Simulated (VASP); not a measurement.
# AlCo in VASP: single point with PBE

Aim: the single point of AlCo with PBE.

Program: VASP 6.6.1. These are calculated values, not measurements. Logs are shortened: lines on timing, memory, paths and dates and some standing lists are left out, and cuts for length are marked.

## (1) The cell of the first run

The typed cell holds 2 atoms: a = 2.852 Å, b = 2.852 Å, c = 2.852 Å, α = 90.00°, β = 90.00°, γ = 90.00°.

## (2) Single point, PBE

Input file INCAR:

```
PREC = Accurate
ENCUT = 520
EDIFF = 1E-6
ISMEAR = 0
SIGMA = 0.15
LREAL = F
LASPH = T
NELM = 80
ALGO = Fast
ISIF = 2
LWAVE = F
LCHARG = F
GGA = PE
NBANDS = 13
```

Input file KPOINTS:

```
Automatic mesh
0
Gamma
  12 12 12
```

Input file POSCAR:

```
AlCo
1.0
    2.8517380649      0.0000379321     -0.0000599170
    0.0000396937      2.8520977108     -0.0000106776
   -0.0000612168     -0.0000108866      2.8520687691
Al Co
1 1
Direct
    0.0000021951     -0.0000055924      0.0000126444
    0.4999978049      0.5000055924      0.4999873556
```

Potentials or basis: VASP PAW PBE potentials, release 64 (Al, Co).

On the command line:

```console
$ cat potpaw_PBE.64/Al/POTCAR potpaw_PBE.64/Co/POTCAR > POTCAR
$ mpirun -np 1 vasp_std > vasp.out
```

OUTCAR:

```text
PREC = Accurate
   ENCUT = 520
   EDIFF = 1E-6
   ISMEAR = 0
   LREAL = F
   LASPH = T
   NELM = 80
   ISIF = 2
   GGA = PE

 ion  position               nearest neighbor table
   1  0.000  1.000  0.000-   2 2.47   2 2.47   2 2.47   2 2.47   2 2.47   2 2.47   2 2.47   2 2.47

   2  0.500  0.500  0.500-   1 2.47   1 2.47   1 2.47   1 2.47   1 2.47   1 2.47   1 2.47   1 2.47

  LATTYP: Found a simple monoclinic cell.
 ALAT       =     2.8520687698
 B/A-ratio  =     1.0000101475
 C/A-ratio  =     2.2359781371
 COS(beta)  =    -0.8944441348

  Lattice vectors:

 A1 = (  -0.0000612168,  -0.0000108866,   2.8520687691)
 A2 = (   0.0000396937,   2.8520977108,  -0.0000106776)
 A3 = (  -2.8516156313,  -0.0000161589,  -5.7040776212)

Analysis of symmetry for initial positions (statically):
=====================================================================
 Subroutine PRICEL returns:
 Original cell was already a primitive cell.

 Routine SETGRP: Setting up the symmetry group for a
 simple monoclinic supercell.

 Subroutine GETGRP returns: Found  1 space group operations
 (whereof  1 operations were pure point group operations)
 out of a pool of  4 trial point group operations.

The static configuration has the point symmetry C_1 .

Analysis of symmetry for dynamics (positions and initial velocities):
=====================================================================
 Subroutine PRICEL returns:
 Original cell was already a primitive cell.

 Routine SETGRP: Setting up the symmetry group for a
 simple monoclinic supercell.

 Subroutine GETGRP returns: Found  1 space group operations
 (whereof  1 operations were pure point group operations)
 out of a pool of  4 trial point group operations.

The dynamic configuration has the point symmetry C_1 .

 Subroutine INISYM returns: Found  1 space group operations
 (whereof  1 operations are pure point group operations),
 and found     1 'primitive' translations

----------------------------------------------------------------------------------------

                                     Primitive cell

  volume of cell :      23.1971

  direct lattice vectors                    reciprocal lattice vectors
     2.851738065  0.000037932 -0.000059917     0.350663342 -0.000004880  0.000007527
     0.000039694  2.852097711 -0.000010678    -0.000004664  0.350619124  0.000001338
    -0.000061217 -0.000010887  2.852068769     0.000007367  0.000001313  0.350622682

  length of vectors
     2.851738066  2.852097711  2.852068770     0.350663342  0.350619124  0.350622682
[... 93 lines left out ...]
   NUPDOWN=      -1.0000    fix difference up-down
   EMIN   =  10.00;   EMAX   =-10.00  energy-range for DOS
   EFERMI =   0.00;   METHOD = LEGACY
   ISMEAR =     0;   SIGMA  =   0.15  broadening in eV -4-tet -1-fermi 0-gaus
   EFERMI_NEDOS =   21; number of points for ismear=-14 and -15
   IALGO  =     68    algorithm
   IMIX   =      4    mixing-type and parameters
     AMIX     =   0.40;   BMIX     =  1.00
     AMIX_MAG =   1.60;   BMIX_MAG =  1.00
  volume/ion in A,a.u.               =      11.60        78.27
  Fermi-wavevector in a.u.,A,eV,Ry     =   1.314187  2.483454 23.498459  1.727088
  Thomas-Fermi vector in A             =   2.444458
   LORBIT       =      0    0 simple, 1 ext, 2 COOP (PROOUT), +10 PAW based schemes
   GGA     = PE    functional components
   LHFCALC =     F    Hartree Fock is set to
   AEXX    =    0.0000 exact exchange contribution
   IVDW    =     0    specifies the selected vdW correction
   LEPSILON=     F    determine dielectric tensor
   LRPA    =     F    only Hartree local field effects (RPA)
 non-spin polarized calculation
 RMM-DIIS sequential band-by-band and
 Gauss-broadening in eV      SIGMA  =   0.15
  energy-cutoff  :      520.00
  volume of cell :       23.20
 maximum number of plane-waves:       647
 NGX is ok and might be reduce to    24
   NGX = 11   NGY = 11   NGZ = 11

 number of electron      11.9999996 magnetization

 Free energy of the ion-electron system (eV)
  ---------------------------------------------------
  ext. energy  EPLUGINS =         0.00000000
  ---------------------------------------------------
  free energy    TOTEN  =       -11.99298807 eV

  energy without entropy =      -11.98323337  energy(sigma->0) =      -11.98811072

 E-fermi :  10.5416     XC(G=0): -12.2551

 val. band max:       10.5373676302   @ k =  -0.4167   0.0000   0.4167
 cond. band min:      10.5563433025   @ k =   0.1667   0.5000   0.4167
 fundamental gap:      0.0189756723
 Fermi energy:        10.5415543653

 k-point     1 :       0.0000    0.0000    0.0000
  band No.  band energies     occupation
      1      -0.5136      2.00000
      2       7.5977      2.00000
      3       7.5979      2.00000
      4       9.7068      2.00000
      5       9.7072      2.00000
      6       9.7072      2.00000
      7      16.4998      0.00000
      8      16.5001      0.00000
      9      16.5044      0.00000
     10      19.2720      0.00000
     11      19.2729      0.00000
     12      25.6596      0.00000
     13      32.1394      0.00000
[... 354 lines left out ...]
  band No.  band energies     occupation
      1       0.5215      2.00000
      2       7.6201      2.00000
      3       7.6998      2.00000
      4       9.1514      2.00000
      5       9.4459      2.00000
      6       9.5423      2.00000
      7      13.6049      0.00000
      8      14.6310      0.00000
      9      17.8839      0.00000
     10      20.3886      0.00000
     11      23.8346      0.00000
     12      25.4418      0.00000
     13      28.5696      0.00000

 [... further k-points ...]

------------------------ aborting loop because EDIFF is reached ----------------------------------------

  FORCE on cell =-STRESS in cart. coord.  units (eV):
  Direction    XX          YY          ZZ          XY          YZ          ZX
  --------------------------------------------------------------------------------------
  -------------------------------------------------------------------------------------
  Total       -0.0325620     -0.0353966     -0.0351665     -0.0005597      0.0001523      0.0008754
  in kB       -2.2489887     -2.4447733     -2.4288770     -0.0386593      0.0105167      0.0604589
  external PRESSURE =      -2.3742130 kB  Pullay stress =       0.0000000 kB

 VOLUME and BASIS-vectors are now :
 -----------------------------------------------------------------------------
  energy-cutoff  :      520.00
  volume of cell :       23.20
      direct lattice vectors                 reciprocal lattice vectors
     2.851738065  0.000037932 -0.000059917     0.350663342 -0.000004880  0.000007527
     0.000039694  2.852097711 -0.000010678    -0.000004664  0.350619124  0.000001338
    -0.000061217 -0.000010887  2.852068769     0.000007367  0.000001313  0.350622682

 POSITION                                       TOTAL-FORCE (eV/Angst)
 -----------------------------------------------------------------------------------
      0.00005      2.85208      0.00003        -0.000091      0.000233     -0.000525
      1.42585      1.42608      1.42596         0.000091     -0.000233      0.000525
 -----------------------------------------------------------------------------------
    total drift:                               -0.000000     -0.000002      0.000001

  FREE ENERGIE OF THE ION-ELECTRON SYSTEM (eV)
  ---------------------------------------------------
  free  energy   TOTEN  =       -11.9929880708 eV

  energy  without entropy=      -11.9832333711  energy(sigma->0) =      -11.98811072
```

stdout:

```text
POSCAR found type information on POSCAR AlCo
 POSCAR found :  2 types and       2 ions
 scaLAPACK will be used
 LDA part: xc-table for (Slater+PW92), standard interpolation
 POSCAR, INCAR and KPOINTS ok, starting setup
 FFT: planning ... GRIDC
 FFT: planning ... GRID_SOFT
 FFT: planning ... GRID
 WAVECAR not read
 entering main loop
```

Run time: 3.4 min. Hardware: 1 thread of Intel Xeon Platinum 8259CL at 2.50GHz (Skylake/Cascade Lake), shared host; peak memory 0.38 GiB.

What came out:

| Property | Result |
| --- | --- |
| Free energy | -11.9930 eV |
| Pressure | -0.2 GPa |
| Band gap on the k mesh | zero (bands 6 and 7 overlap by 2.63 eV) |

Levels at points of the mesh, in eV from the Fermi level:
```tsv
k point	band 4	band 5	band 6	band 7	band 8	band 9
(0.00, 0.00, 0.00)	-0.83	-0.83	-0.83	5.96	5.96	5.96
(0.50, 0.00, 0.00)	-1.71	-1.71	-0.72	0.18	8.40	10.60
(0.00, 0.50, 0.00)	-1.71	-1.70	-0.72	0.18	8.40	10.60
(0.50, 0.50, 0.00)	-2.67	-1.50	-1.50	-0.23	2.42	3.44
(0.00, 0.00, 0.50)	-1.71	-1.70	-0.72	0.18	8.40	10.60
(0.50, 0.00, 0.50)	-2.67	-1.50	-1.50	-0.23	2.42	3.44
(0.00, 0.50, 0.50)	-2.67	-1.50	-1.50	-0.23	2.42	3.44
(0.50, 0.50, 0.50)	-0.20	-0.20	2.39	2.39	2.39	4.09
```

Caveat: the run has no spin polarisation. Spin polarisation is off, so any magnetic state and its effect on volume and gap are missing.
